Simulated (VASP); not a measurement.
**MnF2: single point with PBE+U**

The system is MnF2.

```
CELL_PARAMETERS angstrom
3.37431 0.00000 0.00000
-1.68716 2.92224 0.00000
0.00000 0.00000 4.95762
ATOMIC_POSITIONS crystal
Mn 0.00000 0.00000 0.04034
F 0.33333 0.66667 0.19426
F 0.66667 0.33333 0.80574
```

This cell differs from its parent crystal: atom 1 (Mn) moved 0.2 Å along z.

```yaml
Program: VASP 6.6.1
Task: single point
Functional: PBE
Potentials_or_basis: VASP PAW PBE potentials, release 64 (Mn_pv, F)
Cutoff: 600 eV
k_mesh: 8 × 8 × 6
Occupations: gaussian, width 0.05 eV
Spin: collinear spin, ferromagnetic start
Starting_moments: "[4.73, 0.0, 0.0] μB"
Hubbard_terms: Mn d U = 3.9 eV
```

```
Pressure                                              : -0.3 GPa
Largest force                                         : 1.373 eV/Å
Band gap on the k mesh                                : 3.02 eV, indirect (least direct gap 3.04 eV)
Net moment                                            : 5.00 μB per cell
Site moments                                          : Mn +4.68; F +0.06, +0.05 μB
Valence electrons inside the program's atomic spheres : Mn 11.22; F 6.11, 6.07
```

Forces on the atoms (eV/Å):
```
Mn   0.000  0.000 -1.373
F    0.000  0.000  0.660
F    0.000  0.000  0.713
```

Stress tensor (GPa, compression positive):
```
 0.46  0.00  0.00
 0.00  0.46  0.00
 0.00  0.00 -1.84
```

Levels at points of the mesh, in eV from the valence-band top:
Spin up:
| k point | band 13 | band 14 | band 15 | band 16 | band 17 | band 18 | band 19 | band 20 |
| --- | --- | --- | --- | --- | --- | --- | --- | --- |
| (0.00, 0.00, 0.00) | -2.25 | -1.50 | -0.02 | -0.02 | 3.02 | 8.00 | 10.81 | 15.07 |
| (0.50, 0.00, 0.00) | -2.06 | -1.84 | -0.80 | -0.22 | 7.79 | 8.34 | 11.10 | 12.37 |
| (0.00, 0.00, 0.50) | -2.25 | -1.49 | 0.00 | 0.00 | 4.30 | 5.89 | 13.18 | 15.17 |
| (0.50, 0.00, 0.50) | -2.06 | -1.83 | -0.84 | -0.24 | 8.07 | 8.72 | 9.52 | 11.24 |
Spin down:
```
           k point  band 8  band 9  band 10  band 11  band 12  band 13  band 14  band 15
(0.00, 0.00, 0.00)   -4.22   -2.21    -2.21    -2.13     3.76     5.57     5.57     5.93
(0.50, 0.00, 0.00)   -3.94   -2.77    -2.47    -2.30     5.22     5.49     6.03     6.09
(0.00, 0.00, 0.50)   -4.03   -2.53    -2.22    -2.22     5.22     5.55     5.55     5.99
(0.50, 0.00, 0.50)   -4.09   -2.62    -2.49    -2.24     5.30     5.64     6.02     6.06
```

Eigenvalues of the final occupation matrices:
```csv
site,spin,trace,eigenvalues
site 1 d,1,4.80,0.94 0.95 0.95 0.98 0.98
site 1 d,2,0.15,0.01 0.01 0.01 0.06 0.06
```

Run time: 2.2 min on 1 thread of AMD EPYC 9R45 (Zen 5), on a shared host, peak memory 0.23 GiB.

Caveat: the cell differs from its parent crystal (atom 1 (Mn) moved 0.2 Å along z); a cell with one magnetic atom can't hold antiferromagnetic order, which such compounds often take; forces of over 1 eV/Å act on the atoms, so gaps and moduli don't describe the material at rest. The state reached can hang on the start; a lower one may exist.
